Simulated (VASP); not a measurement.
Input of a VASP 6.6.1 run:

The input INCAR:

```
PREC = Accurate
ENCUT = 500
EDIFF = 1E-6
ISMEAR = 0
SIGMA = 0.2
LREAL = False
LASPH = True
NELM = 120
ALGO = Normal
ISIF = 2
LWAVE = False
LCHARG = True
GGA = PE
LELF = True
LVHAR = True
NBANDS = 46
GGA_COMPAT = False
```

KPOINTS

```
regular mesh
0
Gamma
  6 4 4
```

File POSCAR:

```
GaSb
1.0
   -3.1120538753      0.0002026348     -3.1123916847
   -3.1087104397     -6.2054231600      3.1090017483
   -3.1087218968      6.2054868263      3.1089144691
Ga Sb
4 4
Direct
    0.5002680952      0.5002998801      1.0001721513
    1.0001854991      0.9999157682     -0.0002028783
    0.0000522736      0.4997482949      0.4997769980
    0.4994397671      1.0001245917      0.5001643765
    0.5000664812      0.6250477802      0.3751802932
   -0.0004971184      0.1247469400      0.3748813432
    0.0003006887      0.6248906382      0.8748491641
    0.5001843136      0.1252261066      0.8751785518
```

Potentials or basis: VASP PAW PBE potentials, release 64 (Ga_d, Sb).

Command:

```console
$ cat potpaw_PBE.64/Ga_d/POTCAR potpaw_PBE.64/Sb/POTCAR > POTCAR
$ mpirun -np 1 vasp_std > vasp.out
```

Task: What does it give for the pressure?

Result: 0.1 GPa.

Task: Estimate the band gap on the k mesh.

Result: 0.01 eV.

Forces in eV/Å, atoms in the order of the input:
```
Ga   0.001  0.000 -0.002
Ga  -0.001  0.000  0.001
Ga  -0.002  0.001  0.001
Ga   0.000  0.001 -0.002
Sb   0.001 -0.001  0.000
Sb  -0.001 -0.001 -0.001
Sb   0.000  0.000  0.002
Sb   0.002  0.001  0.000
```

Caveat: the smearing spreads over this small gap; semilocal functionals underestimate gaps, and a narrow one can read as zero; spin-orbit coupling is left out, which moves the levels of the heavy elements. A k mesh can miss the band edges.

Cost: the PBE single point behind this (8 atoms in its input) took 11 min of wall time on one MPI rank of virtual AMD Turin. The host was shared with other jobs, which can slow a run.
